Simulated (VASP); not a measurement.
Wanted: the native input for a VASP 6.6.1 run.

* Task: relaxation of cell and atoms
* Functional: LDA
* Potentials or basis: VASP PAW LDA potentials, release 64 (Si, C)
* Cutoff: 600 eV
* k mesh: 10 × 10 × 10
* Occupations: gaussian, width 0.02 eV
* Spin: no spin polarisation
* Dipole correction: no
* Further INCAR settings: ALGO = Normal; EDIFF = 1e-07; IBRION = 2; EDIFFG = -0.002; NSW = 100; ISIF = 3

The structure of SiC lies in POSCAR:

```
SiC
1.0
    0.0000000000      2.1790000000      2.1790000000
    2.1790000000      0.0000000000      2.1790000000
    2.1790000000      2.1790000000      0.0000000000
Si C
1 1
Direct
    0.0000000000      0.0000000000      0.0000000000
    0.2500000000      0.2500000000      0.2500000000
```

These files were run (other wordings do the same):

INCAR

```
SYSTEM = SiC
ALGO     = Normal         ! electronic algorithm
EDIFF    = 1E-7           ! SCF threshold, eV
EDIFFG   = -0.002         ! ionic threshold
ENCUT    = 600            ! plane-wave cutoff, eV
GGA_COMPAT= .FALSE.      
IBRION   = 2              ! ionic algorithm
ISIF     = 3              ! what is computed and relaxed
ISMEAR   = 0              ! smearing method
LASPH    = .TRUE.         ! aspherical terms in the spheres
LCHARG   = .FALSE.        ! write CHGCAR
LREAL    = .FALSE.        ! projectors in reciprocal space
LWAVE    = .FALSE.        ! write WAVECAR
NELM     = 120            ! most SCF steps
NELMIN   = 4            
NSW      = 100            ! ionic steps
PREC     = Accurate       ! precision mode
SIGMA    = 0.02           ! smearing width, eV
```

KPOINTS

```
k-points
0
G
  10 10 10
  0 0 0
```

Potentials or basis: VASP PAW LDA potentials, release 64 (Si, C).

Command:

```console
$ cat potpaw_LDA.64/Si/POTCAR potpaw_LDA.64/C/POTCAR > POTCAR
$ mpirun -np 1 vasp_std > vasp.out
```

Results of the run:

```
Relaxed volume                        : 10.15 Å³/atom
Relaxed cell                          : a = 3.062 Å, b = 3.062 Å, c = 3.062 Å, α = 60.00°, β = 60.00°, γ = 60.00°
Space group after relaxing (to 0.1 Å) : F-43m (No. 216)
Energy gained by relaxing             : 2.6 meV/atom
Ionic steps                           : 3
Pressure after relaxing               : 0.0 GPa
Band gap on the k mesh                : 1.29 eV (least direct gap 4.52 eV)
```

Run time: 18 s on 1 thread of Intel Xeon 8481C, on a shared host, peak memory 0.14 GiB.
